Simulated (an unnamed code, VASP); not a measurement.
# Zr in VASP and in the unnamed code

Contents of POSCAR:

```
Zr
1.0
    3.2299999173      0.0000000000      0.0000000000
   -1.6149999587      2.7972619826      0.0000000000
    0.0000000000      0.0000000000      5.1453898683
Zr
2
Direct
    0.3333333333      0.6666666667      0.7500000000
    0.6666666667      0.3333333333      0.2500000000
```

File INCAR.step1:

```
PREC     = Accurate       # precision mode
ENCUT    = 520            # plane-wave cutoff, eV
ISMEAR   = 0              # smearing method
SIGMA    = 0.05           # smearing width, eV
LREAL    = F              # projectors in reciprocal space
LASPH    = T              # aspherical terms in the spheres
NELM     = 100            # most SCF steps
NBANDS   = 19             # bands
GGA      = PE             # functional
ALGO     = Normal         # electronic algorithm
EDIFF    = 1E-4           # SCF threshold, eV
LWAVE    = T              # write WAVECAR
LCHARG   = F              # write CHGCAR
```

INCAR.step2

```
PREC     = Accurate       # precision mode
ENCUT    = 520            # plane-wave cutoff, eV
EDIFF    = 1E-6           # SCF threshold, eV
ISMEAR   = 0              # smearing method
SIGMA    = 0.05           # smearing width, eV
LREAL    = F              # projectors in reciprocal space
LASPH    = T              # aspherical terms in the spheres
NELM     = 100            # most SCF steps
ALGO     = Normal         # electronic algorithm
ISIF     = 2              # what is computed and relaxed
LWAVE    = F              # write WAVECAR
LCHARG   = T              # write CHGCAR
METAGGA  = R2SCAN         # meta-GGA
LMIXTAU  = T            
LELF     = T              # ELF
LVHAR    = T            
NBANDS   = 19             # bands
ISTART   = 1
```

Contents of KPOINTS:

```
Automatic mesh
0
Gamma
  12 12 8
```

Input for the unnamed code:

```yaml
crystal:
  lattice:
    - [3.2299999173, 0.0, 0.0]
    - [-1.6149999587, 2.7972619826, 0.0]
    - [0.0, 0.0, 5.1453898683]
  atoms:
    - { symbol: Zr, position: [0.3333333333, 0.6666666667, 0.75] }
    - { symbol: Zr, position: [0.6666666667, 0.3333333333, 0.25] }
basis:
  ecutwfc: 500
  ecutrho_ratio: 4
kpoints:
  mp_grid: { grid: [12, 12, 8] }
hamiltonian:
  xc: r2scan
scf:
  occupations: { method: gaussian, width: 0.05 }
output:
  forces: true
  stress: true
  eigenvalues: true
  eigenstates:
    nscf_kmesh: { grid: [22, 22, 12] }
    de_dk: true
    e_range: [-2.5, 2.5]
  write_density: true
  write_potential: true
  elf: true
  volumetric_format: npy
```

Alike in both runs: task single point; functional r2SCAN; k mesh 12 × 12 × 8; occupations gaussian, width 0.05 eV; no spin polarisation.

|  | VASP | unnamed code |
| --- | --- | --- |
| version | VASP 6.6.1 | unnamed code |
| potentials or method | VASP PAW PBE potentials, release 64 (Zr_sv) | scalar-relativistic, plane waves, PAW |
| plane-wave cutoff (eV) | 520 | 500 |
| valence electrons in the cell | 24 | 24 |

```csv
,VASP,unnamed code,unnamed code less VASP
gap on the k mesh at the Fermi level (eV),none,none,-
pressure (GPa),1.1,1.1,0.00
"traceless stress, the component that is largest in VASP (GPa)",-0.22,-0.21,+0.010
```

VASP's potentials were made for PBE, not for r2SCAN. A gap of «none» marks a metal or a gap that the smearing closes.

Run times:

- unnamed code: 7 s of wall time on 4 threads of an Arm Neoverse V1, started by `dft run input.yaml --threads 4 --pin off --max-ram 9216MiB --backend cpu --events-out ev --progress --plain --runs-dir out`.

Each time is that of a single run on a host shared with other jobs, which can slow it. A run may also have computed things that aren't shown. The unnamed code was a development build. These times show the scale of the cost.
